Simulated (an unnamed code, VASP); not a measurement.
Two plane-wave programs on MgS

File POSCAR:

```
MgS
1.0
    0.0000000000      2.7695000000      2.7695000000
    2.7695000000      0.0000000000      2.7695000000
    2.7695000000      2.7695000000      0.0000000000
Mg S
1 1
Direct
    0.0000000000      0.0000000000      0.0000000000
    0.2500000000      0.2500000000      0.2500000000
```

INCAR.step1

```
SYSTEM = MgS
PREC = Accurate
ENCUT = 660
ISMEAR = -4
SIGMA = 0.02
LREAL = .FALSE.
LASPH = .TRUE.
NELM = 120
NBANDS = 11
GGA = PE
ALGO = Normal
EDIFF = 1E-5
LWAVE = .TRUE.
LCHARG = .FALSE.
GGA_COMPAT = .FALSE.
```

The input INCAR.step2:

```
SYSTEM = MgS
PREC = Accurate
ENCUT = 660
EDIFF = 1E-6
ISMEAR = -4
SIGMA = 0.02
LREAL = .FALSE.
LASPH = .TRUE.
NELM = 120
ALGO = Normal
ISIF = 2
LWAVE = .FALSE.
LCHARG = .FALSE.
METAGGA = R2SCAN
LMIXTAU = .TRUE.
IVDW = 12
VDW_S6 = 1.0
VDW_S8 = 0.78981345
VDW_A1 = 0.49484001
VDW_A2 = 5.73083694
NBANDS = 11
ISTART = 1
GGA_COMPAT = .FALSE.
```

File KPOINTS:

```
regular mesh
0
G
  8 8 8
  0 0 0
```

Input for the unnamed code:

```yaml
crystal:
  lattice:
    - [0.0, 2.7695, 2.7695]
    - [2.7695, 0.0, 2.7695]
    - [2.7695, 2.7695, 0.0]
  atoms:
    - { symbol: Mg, position: [0.0, 0.0, 0.0] }
    - { symbol: S, position: [0.25, 0.25, 0.25] }
basis:
  ecutwfc: 500
kpoints:
  mp_grid: { grid: [8, 8, 8] }
hamiltonian:
  xc: r2scan
  dispersion: d3bj
scf:
  occupations: { method: tetrahedron_uncorrected }
output:
  forces: true
  eigenvalues: true
  stress: true
```

Alike in both runs: task single point; functional r2SCAN; dispersion D3(BJ); k mesh 8 × 8 × 8; no spin polarisation.

|  | VASP | unnamed code |
| --- | --- | --- |
| version | VASP 6.6.1 | unnamed code |
| potentials or method | VASP PAW PBE potentials, release 64 (Mg, S) | scalar-relativistic, plane waves, PAW |
| plane-wave cutoff (eV) | 660 | 500 |
| occupations | tetrahedron | tetrahedron-uncorrected |
| valence electrons in the cell | 8 | 16 |

|  | VASP | unnamed code | unnamed code less VASP |
| --- | --- | --- | --- |
| gap on the k mesh at the Fermi level (eV) | 4.27 | 4.27 | -0.001 |
| pressure (GPa) | 3.2 | 3.5 | +0.25 |

VASP's potentials were made for PBE, not for r2SCAN. VASP's potentials hold 8 valence electrons a cell and the unnamed code's 16, so a difference there can come from the potentials and not from the codes. The unnamed code's warnings: band table not solved further, dispersion damping borrowed.

Run times:

|  | unnamed code | VASP |
| --- | --- | --- |
| wall time | 8 s | not given |
| run on | 1 thread | 1 core |
| processor | Intel Xeon at 2.5 GHz (Skylake/Cascade Lake) | Intel Xeon 8259CL |
| launch command | `dft run input.yaml --threads 1 --pin off --max-ram 2560MiB --backend cpu --events-out ev --progress --plain --runs-dir out` | `mpirun -np 1 vasp_std > vasp.out` |

Each time is that of a single run on a host shared with other jobs, which can slow it. A time includes anything else that the run computed. The unnamed code was a development build. These times show the scale of the cost.
